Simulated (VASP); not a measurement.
A run of VASP 6.6.1:

File INCAR:

```
PREC = Accurate ; ENCUT = 520
EDIFF = 1E-7 ; ISMEAR = 0
SIGMA = 0.05 ; LREAL = Auto
LASPH = True ; NELM = 150
ALGO = Normal ; ISIF = 2
LWAVE = False ; LCHARG = False
ISPIN = 2 ; MAGMOM = 1 0 0 0 0 0 0 0 0 0 0 0 0 0 0 0
LORBIT = 11 ; LMAXMIX = 4
LDAU = True ; LDAUTYPE = 2
LDAUL = 2 -1 -1 ; LDAUU = 5 0 0
LDAUJ = 0 0 0 ; LDAUPRINT = 1
GGA = PS ; IBRION = 2
NSW = 50 ; EDIFFG = -0.03
LUSENCCL = False
```

Contents of KPOINTS:

```
Automatic mesh
0
Gamma
  3 3 3
```

The input POSCAR:

```
CuHg7Te8
1.0
    0.0000000000      6.4530000000      6.4530000000
    6.4530000000      0.0000000000      6.4530000000
    6.4530000000      6.4530000000      0.0000000000
Cu Hg Te
1 7 8
Direct
    0.0000000000      0.0000000000      0.0000000000
    0.0000000000      0.0000000000      0.5000000000
    0.0000000000      0.5000000000      0.0000000000
    0.0000000000      0.5000000000      0.5000000000
    0.5000000000      0.0000000000      0.0000000000
    0.5000000000      0.0000000000      0.5000000000
    0.5000000000      0.5000000000      0.0000000000
    0.5000000000      0.5000000000      0.5000000000
    0.1250000000      0.1250000000      0.1250000000
    0.1250000000      0.1250000000      0.6250000000
    0.1250000000      0.6250000000      0.1250000000
    0.1250000000      0.6250000000      0.6250000000
    0.6250000000      0.1250000000      0.1250000000
    0.6250000000      0.1250000000      0.6250000000
    0.6250000000      0.6250000000      0.1250000000
    0.6250000000      0.6250000000      0.6250000000
```

Potentials or basis: VASP PAW PBE potentials, release 64 (Cu, Hg, Te).

Launch:

```bash
$ cat potpaw_PBE.64/Cu/POTCAR potpaw_PBE.64/Hg/POTCAR potpaw_PBE.64/Te/POTCAR > POTCAR
$ mpirun -np 1 vasp_std > vasp.out
```

Hardware: 1 × NVIDIA H100 80GB with 1 thread of Intel Xeon 8481C, on a shared host.

Problem. How long does it take, and how much memory?

Solution. It took 5.5 min on 1 × NVIDIA H100 80GB with 1 thread of Intel Xeon 8481C, with other jobs on the host, peak memory 1.6 GiB. Counts: scf iterations 70, k points 4, ion steps 7.
